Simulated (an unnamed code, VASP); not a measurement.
# Li in VASP and in the unnamed code

INCAR

```
SYSTEM = Li
ALGO = Normal ; EDIFF = 1E-6
ENCUT = 650 ; GGA = PE
GGA_COMPAT = .False. ; ISIF = 2
ISMEAR = -1 ; ISPIN = 2
ISYM = 0 ; LASPH = .True.
LCHARG = .True. ; LELF = .True.
LORBIT = 11 ; LREAL = .False.
LVHAR = .True. ; LWAVE = .False.
MAGMOM = 1 ; NBANDS = 12
NELM = 200 ; PREC = Accurate
SIGMA = 0.01
```

File KPOINTS:

```
k-points
0
Gamma
  1 1 1
  0 0 0
```

The input POSCAR:

```
Li
1.0
   14.0000000000      0.0000000000      0.0000000000
    0.0000000000     14.4000000000      0.0000000000
    0.0000000000      0.0000000000     14.8000000000
Li
1
Direct
    0.5000000000      0.5000000000      0.5000000000
```

Input for the unnamed code:

```yaml
crystal:
  lattice:
    - [14.0, 0.0, 0.0]
    - [0.0, 14.4, 0.0]
    - [0.0, 0.0, 14.8]
  atoms:
    - { symbol: Li, position: [0.5, 0.5, 0.5], spin: 1.0 }
  symmetry: { detect: false, time_reversal: true }
hamiltonian:
  xc: pbe
  pseudopotentials:
    kind: paw
    paw:
      Li: "pseudopotentials/Li.paw"
basis:
  ecutwfc: 420
  fft_grid_basis: typed
kpoints:
  mp_grid: { grid: [1, 1, 1], shift: [0, 0, 0] }
magnetization:
  spin_polarized: true
scf:
  occupations: { method: fermi_dirac, width: 0.01 }
```

Alike in both runs: task single point; functional PBE; k mesh 1 × 1 × 1; occupations fermi-dirac, width 0.01 eV; collinear spin.

|  | VASP | unnamed code |
| --- | --- | --- |
| version | VASP 6.6.1 | unnamed code |
| potentials or method | VASP PAW PBE potentials, release 64 (Li_sv) | plane waves (420 eV) with PAW, scalar-relativistic |
| plane-wave cutoff (eV) | 650 | 420 |
| valence electrons in the cell | 3 | 3 |

The unnamed code gave:

```
gap on the k mesh at the Fermi level (eV)                     : 1.88
net moment per atom (μB)                                      : 1.00
size of the moment on the site where the two differ most (μB) : 1.00
```

Task: What did VASP give for the same quantities?

Result: gap on the k mesh at the Fermi level (eV): 1.88; net moment per atom (μB): 1.00; size of the moment on the site where the two differ most (μB): 0.06.

Site moments also hang on the region over which each program counts them.
